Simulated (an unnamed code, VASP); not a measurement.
**One calculation of Ba3C, two programs**

```
Ba C
1.0
     4.90236    0.00000    0.00000
     0.00000    4.90236    0.00000
     0.00000    0.00000    4.90236
Ba C
3 1
Direct
  0.00000 0.50000 0.50000
  0.50000 0.00000 0.50000
  0.50000 0.50000 0.00000
  0.00000 0.00000 0.00000
```

Alike in both runs: task relaxation of cell and atoms; functional PBE; k mesh 10 × 10 × 10; occupations gaussian, width 0.1 eV; no spin polarisation.

|  | VASP | unnamed code |
| --- | --- | --- |
| version | VASP 6.6.1 | unnamed code |
| potentials or method | VASP PAW PBE potentials, release 64 (Ba_sv, C) | scalar-relativistic, plane waves, PAW |
| plane-wave cutoff (eV) | 600 | 420 |
| valence electrons in the cell | 34 | 34 |

|  | VASP | unnamed code | unnamed code less VASP |
| --- | --- | --- | --- |
| gap on the k mesh at the Fermi level, each at its own relaxed structure (eV) | none | none | - |
| relaxed volume (Å³/atom) | 34.06 | 32.62 | -1.433 |
| relaxed length of the cell vector where the two differ most in proportion (Å) | 5.145 | 5.072 | -0.0732 |

A gap of «none» marks a metal or a gap that the smearing closes.

Spin-orbit coupling is off throughout. Noted on VASP's run: the volume moved by over 15 %.

Cost of the runs:

- unnamed code: 56 s of wall time on 1 thread of an Arm Neoverse V1, started by `dft run input.yaml --threads 1 --pin off --max-ram 2560MiB --backend cpu --events-out ev --progress --plain --runs-dir out`.

Each time is that of a single run on a shared host, so it is rough. The unnamed code's time covers its whole relaxation, of 5 steps. The unnamed code was a development build.
